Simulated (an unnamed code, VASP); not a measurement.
## One calculation of MnSb, two programs

```
Mn Sb
1.0
     0.00000    2.78582    2.78582
     2.78582    0.00000    2.78582
     2.78582    2.78582    0.00000
Mn Sb
1 1
Direct
  0.00000 0.00000 0.00000
  0.50000 0.50000 0.50000
```

Alike in both runs: task electric field gradients; functional PBE; k mesh 11 × 11 × 11; occupations fermi-dirac, width 0.03 eV; collinear spin.

```csv
,VASP,unnamed code
version,VASP 6.6.1,unnamed code
potentials or method,"VASP PAW PBE potentials, release 64 (Mn_pv, Sb)","PAW with the unnamed code's default frozen-core files, scalar-relativistic"
plane-wave cutoff (eV),520,420
valence electrons in the cell,18,30
```

```csv
,VASP,unnamed code,unnamed code less VASP
pressure (GPa),0.0,0.0,+0.01
net moment per atom (μB),1.89,1.89,+0.002
size of the moment on the site where the two differ most (μB),3.72,3.76,+0.038
```

Site moments also hang on the region over which each program counts them. With one functional, cell and mesh, what is left measures potentials, basis and numerics. VASP's potentials hold 18 valence electrons a cell and the unnamed code's 30, so a difference there can come from the potentials and not from the codes.

Spin-orbit coupling is off throughout.

Time and hardware:

- unnamed code: 26 s of wall time on 1 thread of an Arm Neoverse V2, started by `dft run input.yaml --threads 1 --pin off --max-ram 3072MiB --backend cpu --events-out ev --progress --plain --runs-dir out`.

Each time is that of a single run on a shared host, so it is rough. A time includes anything else that the run computed. The unnamed code was a development build.
